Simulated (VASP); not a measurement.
Input of a VASP 6.6.1 run:

Contents of INCAR:

```
ALGO = Normal
EDIFF = 1E-6
ENCUT = 500
GGA = PE
GGA_COMPAT = False
ISIF = 2
ISMEAR = 0
LASPH = True
LCHARG = True
LELF = True
LREAL = False
LVHAR = True
LWAVE = False
NBANDS = 35
NELM = 120
PREC = Accurate
SIGMA = 0.2
```

Contents of KPOINTS:

```
k-points
0
Gamma
  3 3 3
```

File POSCAR:

```
HfCl6
1.0
    4.8222889958      0.0000000000      0.0000000000
    0.0000000000      9.4788604041      0.0000000000
    0.0000000000      0.0000000000      6.1443838002
Hf Cl
1 6
Direct
    0.5000000000      0.5000000000      0.0000000000
    0.5000000000      0.7459387477      0.0000000000
    0.5000000000      0.2540612523      0.0000000000
    0.0000000000      0.0000000000      0.3370086359
    0.0000000000      0.0000000000      0.6629913641
    0.0000000000      0.5000000000      0.0000000000
    0.0000000000      0.5000000000      0.5000000000
```

Potentials or basis: VASP PAW PBE potentials, release 64 (Hf_pv, Cl).

Launch:

```bash
$ cat potpaw_PBE.64/Hf_pv/POTCAR potpaw_PBE.64/Cl/POTCAR > POTCAR
$ mpirun -np 1 vasp_std > vasp.out
```

Question: What does it give for the largest force?

Answer: 0.224 eV/Å.

Question: Predict the pressure.

Answer: -0.3 GPa.

Question: Estimate the band gap on the k mesh.

Answer: 0.40 eV.

Forces in eV/Å, atoms in the order of the input:
```
Hf   0.000  0.000  0.000
Cl   0.000 -0.110  0.000
Cl   0.000  0.110  0.000
Cl   0.000  0.000  0.224
Cl   0.000  0.000 -0.224
Cl   0.000  0.000  0.000
Cl   0.000  0.000  0.000
```

Caveat: the k points lie up to 0.43 Å⁻¹ apart; spin-orbit coupling is left out, which moves the levels of the heavy elements. A k mesh can miss the band edges.

The PBE single point behind this (7 atoms in its input) took 2.3 min of wall time on one MPI rank of Intel Xeon 8481C. The host was shared with other jobs, which can slow a run.
